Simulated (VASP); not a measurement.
# Na3TlCl4 (C2) in VASP: relaxation of cell and atoms with PBE

Aim: the relaxation of cell and atoms of Na3TlCl4 with PBE.

All numbers are computed with VASP 6.6.1; they aren't measurements. Logs are shortened: lines on timing, memory, paths and dates and some standing lists are left out, and cuts for length are marked.

**1. The cell of the first run**

The structure is monoclinic, space group C2 (No. 5). Conventional cell: a = 9.050 Å, b = 8.280 Å, c = 7.264 Å, α = 90.00°, β = 127.50°, γ = 90.00°. Within 3.6 Å of Na (site symmetry 2) lie 6 Cl at 2.69 to 3.34 Å. Within 4.1 Å of Na (site symmetry 2) lie 6 Cl at 2.85 to 3.13 Å and 3 Na at 3.85 to 3.98 Å and 2 Tl at 4.03 Å. Na (site symmetry 2) has 6 Cl at 2.76 to 3.40 Å within 3.6 Å. Tl (site symmetry 2) has 8 Cl at 3.02 to 4.49 Å and 12 Na at 4.03 to 4.52 Å within 4.6 Å. Within 3.6 Å of Cl (site symmetry 1) lie 5 Na at 2.69 to 3.40 Å and 1 Tl at 3.16 Å. Cl (site symmetry 1) has 4 Na at 2.80 to 3.34 Å and 2 Tl at 3.02 to 3.14 Å within 3.7 Å.

**2. Relaxation of cell and atoms, PBE**

INCAR reads:

```
PREC = Accurate
ENCUT = 600
EDIFF = 1E-6
ISMEAR = 0
SIGMA = 0.1
LREAL = F
LASPH = T
NELM = 60
ALGO = Normal
ISIF = 3
LWAVE = F
LCHARG = F
GGA = PE
IBRION = 2
NSW = 90
EDIFFG = -0.04
```

KPOINTS reads:

```
regular mesh
0
Gamma
  4 4 4
```

POSCAR reads:

```
Na3TlCl4
1.0
    4.5249477899     -4.1401375454      0.0000000000
    4.5249477899      4.1401375454      0.0000000000
   -4.4219760976      0.0000000000      5.7632052124
Na Tl Cl
3 1 4
Direct
    0.4033447808      0.5966552192      0.5000000000
    0.5994923760      0.4005076240      0.0000000000
    0.1340375885      0.8659624115      0.0000000000
    0.9047772929      0.0952227071      0.5000000000
    0.1255321852      0.4405373999      0.0407901064
    0.5594626001      0.8744678148      0.9592098936
    0.4145732599      0.1449234447      0.5092432336
    0.8550765553      0.5854267401      0.4907567664
```

Potentials or basis: VASP PAW PBE potentials, release 64 (Na_pv, Tl_d, Cl).

The run is started by

```sh
cat potpaw_PBE.64/Na_pv/POTCAR potpaw_PBE.64/Tl_d/POTCAR potpaw_PBE.64/Cl/POTCAR > POTCAR
mpirun -np 1 vasp_std > vasp.out
```

OUTCAR:

```text
PREC = Accurate
   ENCUT = 600
   EDIFF = 1E-6
   ISMEAR = 0
   LREAL = F
   LASPH = T
   NELM = 60
   ISIF = 3
   GGA = PE
   IBRION = 2
   NSW = 90
   EDIFFG = -0.04

 ion  position               nearest neighbor table
   1  0.403  0.597  0.500-   5 2.69   6 2.69
   2  0.599  0.401  0.000-
   3  0.134  0.866  0.000-
   4  0.905  0.095  0.500-   7 3.02   8 3.02   7 3.14   8 3.14   6 3.16   5 3.16
   5  0.126  0.441  0.041-   1 2.69   4 3.16
   6  0.559  0.874  0.959-   1 2.69   4 3.16
   7  0.415  0.145  0.509-   4 3.02   4 3.14
   8  0.855  0.585  0.491-   4 3.02   4 3.14

  LATTYP: Found a base centered monoclinic cell.
 ALAT       =     9.0498955798
 B/A-ratio  =     0.9149580808
 C/A-ratio  =     0.8026818137
 COS(beta)  =    -0.6087365788

  Lattice vectors:

 A1 = (   4.5249477899,  -4.1401375454,   0.0000000000)
 A2 = (   4.5249477899,   4.1401375454,   0.0000000000)
 A3 = (  -4.4219760976,   0.0000000000,   5.7632052124)

Analysis of symmetry for initial positions (statically):
=====================================================================
 Subroutine PRICEL returns:
 Original cell was already a primitive cell.

 Routine SETGRP: Setting up the symmetry group for a
 base centered monoclinic supercell.

 Subroutine GETGRP returns: Found  2 space group operations
 (whereof  2 operations were pure point group operations)
 out of a pool of  4 trial point group operations.

The static configuration has the point symmetry C_2 .

Analysis of symmetry for dynamics (positions and initial velocities):
=====================================================================
 Subroutine PRICEL returns:
 Original cell was already a primitive cell.

 Routine SETGRP: Setting up the symmetry group for a
 base centered monoclinic supercell.

 Subroutine GETGRP returns: Found  2 space group operations
 (whereof  2 operations were pure point group operations)
 out of a pool of  4 trial point group operations.

The dynamic configuration has the point symmetry C_2 .

 Subroutine INISYM returns: Found  2 space group operations
 (whereof  2 operations are pure point group operations),
 and found     1 'primitive' translations

----------------------------------------------------------------------------------------

                                     Primitive cell

  volume of cell :     215.9347

  direct lattice vectors                    reciprocal lattice vectors
     4.524947790 -4.140137545  0.000000000     0.110498513 -0.120768934  0.084782992
     4.524947790  4.140137545  0.000000000     0.110498513  0.120768934  0.084782992
    -4.421976098  0.000000000  5.763205212     0.000000000  0.000000000  0.173514557

  length of vectors
     6.133179550  6.133179550  7.264186598     0.184345362  0.184345362  0.173514557

  position of ions in fractional coordinates (direct lattice)
     0.403344781  0.596655219  0.500000000
     0.599492376  0.400507624  0.000000000
     0.134037589  0.865962411  0.000000000
     0.904777293  0.095222707  0.500000000
     0.125532185  0.440537400  0.040790106
     0.559462600  0.874467815  0.959209894
     0.414573260  0.144923445  0.509243234
     0.855076555  0.585426740  0.490756766

  ion indices of the primitive-cell ions
   primitive index   ion index
                 1           1
                 2           2
                 3           3
                 4           4
                 5           5
                 6           6
                 7           7
                 8           8

----------------------------------------------------------------------------------------

 KPOINTS: regular mesh

Automatic generation of k-mesh.
 Grid dimensions read from file:
 generate k-points for:    4    4    4

 Generating k-lattice:

  Cartesian coordinates                     Fractional coordinates (reciprocal lattice)
     0.027624628 -0.030192234  0.021195748     0.250000000  0.000000000  0.000000000
     0.027624628  0.030192234  0.021195748     0.000000000  0.250000000  0.000000000
     0.000000000  0.000000000  0.043378639     0.000000000  0.000000000  0.250000000

  Length of vectors
     0.046086341  0.046086341  0.043378639

  Shift w.r.t. Gamma in fractional coordinates (k-lattice)
     0.000000000  0.000000000  0.000000000

 Subroutine IBZKPT returns following result:
 ===========================================

 Found     24 irreducible k-points:

 Following reciprocal coordinates:
            Coordinates               Weight
  0.000000  0.000000  0.000000      1.000000
  0.250000  0.000000  0.000000      4.000000
  0.500000  0.000000  0.000000      2.000000
  0.250000  0.250000  0.000000      2.000000
  0.500000  0.250000 -0.000000      4.000000
 -0.250000  0.250000  0.000000      2.000000
[... 16 lines left out ...]
 -0.250000  0.250000  0.500000      2.000000
  0.500000  0.500000  0.500000      1.000000
   k-points           NKPTS =     24   k-points in BZ     NKDIM =     24   number of bands    NBANDS=     37
   number of dos      NEDOS =    301   number of ions     NIONS =      8
   total plane-waves  NPLWV = 150000
   dimension x,y,z NGX =    50 NGY =   50 NGZ =   60
   dimension x,y,z NGXF=   100 NGYF=  100 NGZF=  120
   ions per type =               3   1   4
   NGX,Y,Z   is equivalent  to a cutoff of  13.55, 13.55, 13.73 a.u.
   NGXF,Y,Z  is equivalent  to a cutoff of  27.11, 27.11, 27.46 a.u.
 SYSTEM =  unknown system
   PREC   = accura    normal or accurate (medium, high low for compatibility)
   ISTART =      0    job   : 0-new  1-cont  2-samecut
   ICHARG =      2    charge: 1-file 2-atom 10-const
   ISPIN  =      1    spin polarized calculation?
   LNONCOLLINEAR =      F non collinear calculations
   LSORBIT =      F    spin-orbit coupling
   LASPH  =      T    aspherical Exc in radial PAW
   ENCUT  =  600.0 eV  44.10 Ry    6.64 a.u.  12.25 12.25 14.51*2*pi/ulx,y,z
   NELM   =     60;   NELMIN=  2; NELMDL= -5     # of ELM steps
   EDIFF  = 0.1E-05   stopping-criterion for ELM
   LREAL  =      F    real-space projection
   EDIFFG = -.4E-01   stopping-criterion for IOM
   NSW    =     90    number of steps for IOM
   IBRION =      2    ionic relax: 0-MD 1-quasi-New 2-CG
   NFREE  =      1    steps in history (QN), initial steepest desc. (CG)
   ISIF   =      3    stress and relaxation
   ISYM   =      2    0-nonsym 1-usesym 2-fastsym
   POTIM  = 0.5000    time-step for ionic-motion
   TEBEG  =    0.0;   TEEND  =   0.0 temperature during run
   PSTRESS=    0.0 pullay stress
   NELECT =      62.0000    total number of electrons
   NUPDOWN=      -1.0000    fix difference up-down
   EMIN   =  10.00;   EMAX   =-10.00  energy-range for DOS
   EFERMI =   0.00;   METHOD = LEGACY
   ISMEAR =     0;   SIGMA  =   0.10  broadening in eV -4-tet -1-fermi 0-gaus
   EFERMI_NEDOS =   21; number of points for ismear=-14 and -15
   IALGO  =     38    algorithm
   IMIX   =      4    mixing-type and parameters
     AMIX     =   0.40;   BMIX     =  1.00
     AMIX_MAG =   1.60;   BMIX_MAG =  1.00
  volume/ion in A,a.u.               =      26.99       182.15
  Fermi-wavevector in a.u.,A,eV,Ry     =   1.080019  2.040939 15.870383  1.166440
  Thomas-Fermi vector in A             =   2.215999
   LORBIT       =      0    0 simple, 1 ext, 2 COOP (PROOUT), +10 PAW based schemes
   GGA     = PE    functional components
   LHFCALC =     F    Hartree Fock is set to
   AEXX    =    0.0000 exact exchange contribution
   IVDW    =     0    specifies the selected vdW correction
   LEPSILON=     F    determine dielectric tensor
   LRPA    =     F    only Hartree local field effects (RPA)
 conjugate gradient relaxation of ions
 non-spin polarized calculation
 Gauss-broadening in eV      SIGMA  =   0.10
  energy-cutoff  :      600.00
  volume of cell :      215.93
 maximum number of plane-waves:      7232
 NGX is ok and might be reduce to    50

--------------------------------------- Ionic step        1  -------------------------------------------

 number of electron      62.0000001 magnetization

 Free energy of the ion-electron system (eV)
  ---------------------------------------------------
  ext. energy  EPLUGINS =         0.00000000
  ---------------------------------------------------
  free energy    TOTEN  =       -25.97749131 eV

  energy without entropy =      -25.97749131  energy(sigma->0) =      -25.97749131

------------------------ aborting loop because EDIFF is reached ----------------------------------------

  FORCE on cell =-STRESS in cart. coord.  units (eV):
  Direction    XX          YY          ZZ          XY          YZ          ZX
  --------------------------------------------------------------------------------------
  -------------------------------------------------------------------------------------
  Total       -0.3829039      0.5960709      0.2875432      0.0000000      0.0000000     -0.0849637
  in kB       -2.8410436      4.4226860      2.1334929      0.0000000      0.0000000     -0.6304081
  external PRESSURE =       1.2383785 kB  Pullay stress =       0.0000000 kB
[... 107 lines left out ...]
  FREE ENERGIE OF THE ION-ELECTRON SYSTEM (eV)
  ---------------------------------------------------
  free  energy   TOTEN  =       -25.9966107498 eV

  energy  without entropy=      -25.9966107498  energy(sigma->0) =      -25.99661075

[... ionic steps 4 to 16 ...]

--------------------------------------- Ionic step       17  -------------------------------------------

 number of electron      61.9999995 magnetization

------------------------ aborting loop because EDIFF is reached ----------------------------------------

  FORCE on cell =-STRESS in cart. coord.  units (eV):
  Direction    XX          YY          ZZ          XY          YZ          ZX
  --------------------------------------------------------------------------------------
  -------------------------------------------------------------------------------------
  Total       -0.0812290      0.0120927      0.0859784      0.0000000      0.0000000     -0.0031651
  in kB       -0.6042056      0.0899494      0.6395329      0.0000000      0.0000000     -0.0235433
  external PRESSURE =       0.0417589 kB  Pullay stress =       0.0000000 kB
[... 69 lines left out ...]
  energy  without entropy=      -26.0637838820  energy(sigma->0) =      -26.06378388

--------------------------------------- Ionic step       19  -------------------------------------------

 number of electron      61.9999996 magnetization

 Free energy of the ion-electron system (eV)
  ---------------------------------------------------
  ext. energy  EPLUGINS =         0.00000000
  ---------------------------------------------------
  free energy    TOTEN  =       -26.06493589 eV

  energy without entropy =      -26.06493589  energy(sigma->0) =      -26.06493589

 E-fermi :   1.7543     XC(G=0):  -7.8821

 val. band max:        1.2490079172   @ k =   0.5000   0.5000   0.0000
 cond. band min:       4.4211841103   @ k =   0.0000   0.0000   0.0000
 fundamental gap:      3.1721761931
 Fermi energy:         1.7543394665

 k-point     1 :       0.0000    0.0000    0.0000
  band No.  band energies     occupation
      1     -22.1381      2.00000
      2     -22.1369      2.00000
      3     -22.1319      2.00000
      4     -22.1240      2.00000
      5     -22.1233      2.00000
      6     -22.1177      2.00000
[... 984 lines left out ...]
  FREE ENERGIE OF THE ION-ELECTRON SYSTEM (eV)
  ---------------------------------------------------
  free  energy   TOTEN  =       -26.0649358942 eV

  energy  without entropy=      -26.0649358942  energy(sigma->0) =      -26.06493589

 reached required accuracy - stopping structural energy minimisation
```

Run time: 1.6 h. Hardware: 1 thread of AMD EPYC 7R13, shared host; peak memory 0.55 GiB.

Results:

| Quantity | Value |
| --- | --- |
| Free energy | -26.0649 eV |
| Relaxed volume | 26.81 Å³/atom |
| Relaxed cell | a = 6.031 Å, b = 6.031 Å, c = 7.295 Å, α = 114.68°, β = 114.68°, γ = 89.64° |
| Space group after relaxing (to 0.1 Å) | Fmm2 (No. 42) |
| Energy gained by relaxing | 10.9 meV/atom |
| Ionic steps | 19 |
| Pressure after relaxing | 0.1 GPa |
| Largest force after relaxing | 0.019 eV/Å |
| Band gap on the k mesh | 3.17 eV (least direct gap 3.24 eV) |

Forces on the atoms (eV/Å):
```
Na   0.000  0.011  0.000
Na   0.000  0.011  0.000
Na   0.000 -0.016  0.000
Tl   0.000  0.005  0.000
Cl   0.007 -0.010  0.006
Cl  -0.007 -0.010 -0.006
Cl  -0.017  0.005  0.006
Cl   0.017  0.005 -0.006
```

Step by step:
| step | energy change (eV) | largest force (eV/Å) | pressure (GPa) | volume (Å³) |
| --- | --- | --- | --- | --- |
| 1 | 0.0000 | 0.1042 | 0.12 | 215.93 |
| 2 | -0.0059 | 0.1011 | 0.04 | 216.59 |
| 3 | -0.0191 | 0.0935 | -0.16 | 218.52 |
| 4 | -0.0255 | 0.1538 | -0.54 | 222.31 |
| 5 | -0.0263 | 0.1264 | -0.45 | 221.27 |
| 6 | -0.0322 | 0.1336 | -0.36 | 220.15 |
| 7 | -0.0433 | 0.1605 | -0.06 | 216.76 |
| 8 | -0.0311 | 0.2385 | 0.62 | 209.95 |
| 9 | -0.0447 | 0.1764 | 0.10 | 215.04 |
| 10 | -0.0500 | 0.1541 | 0.10 | 214.93 |
| 11 | -0.0628 | 0.0833 | 0.10 | 214.58 |
| 12 | -0.0737 | 0.1070 | 0.16 | 213.88 |
| 13 | -0.0802 | 0.0666 | -0.14 | 216.87 |
| 14 | -0.0805 | 0.0570 | -0.22 | 217.65 |
| 15 | -0.0850 | 0.0459 | -0.03 | 215.79 |
| 16 | -0.0851 | 0.0613 | 0.02 | 215.31 |
| 17 | -0.0851 | 0.0588 | 0.00 | 215.40 |
| 18 | -0.0863 | 0.0428 | 0.04 | 215.12 |
| 19 | -0.0874 | 0.0191 | 0.09 | 214.49 |

Final structure:
```
Na Tl Cl
1.0
     4.27799   -4.25143   -0.04296
     4.27799    4.25143   -0.04296
    -4.23543    0.00000    5.93917
Na Tl Cl
3 1 4
Direct
  0.37984 0.62016 0.50000
  0.62614 0.37386 0.00000
  0.12067 0.87933 0.00000
  0.88134 0.11866 0.50000
  0.13579 0.39886 0.03739
  0.60114 0.86421 0.96261
  0.38180 0.13042 0.49888
  0.86958 0.61820 0.50112
```

Levels at points of the mesh, in eV from the valence-band top:
| k point | band 27 | band 28 | band 29 | band 30 | band 31 | band 32 | band 33 | band 34 | band 35 | band 36 |
| --- | --- | --- | --- | --- | --- | --- | --- | --- | --- | --- |
| (0.00, 0.00, 0.00) | -2.68 | -2.18 | -2.13 | -2.13 | -2.06 | 3.17 | 4.81 | 5.62 | 5.71 | 5.83 |
| (0.50, 0.00, 0.00) | -2.44 | -2.34 | -2.32 | -2.27 | -0.75 | 3.54 | 4.12 | 5.17 | 5.45 | 5.77 |
| (0.50, 0.50, 0.00) | -2.28 | -2.26 | -2.22 | -2.13 | 0.00 | 3.25 | 3.54 | 3.58 | 5.77 | 6.09 |
| (0.00, 0.00, 0.50) | -2.38 | -2.38 | -2.37 | -2.36 | -2.04 | 3.72 | 4.85 | 4.88 | 5.61 | 6.15 |
| (0.50, 0.00, 0.50) | -2.44 | -2.34 | -2.32 | -2.27 | -0.75 | 3.54 | 4.11 | 5.15 | 5.46 | 5.76 |
| (0.50, 0.50, 0.50) | -2.29 | -2.28 | -2.22 | -2.13 | 0.00 | 3.24 | 3.56 | 3.59 | 5.79 | 6.07 |

Caveat: spin-orbit coupling is left out, which moves the levels of the heavy elements. A k mesh can miss the band edges.
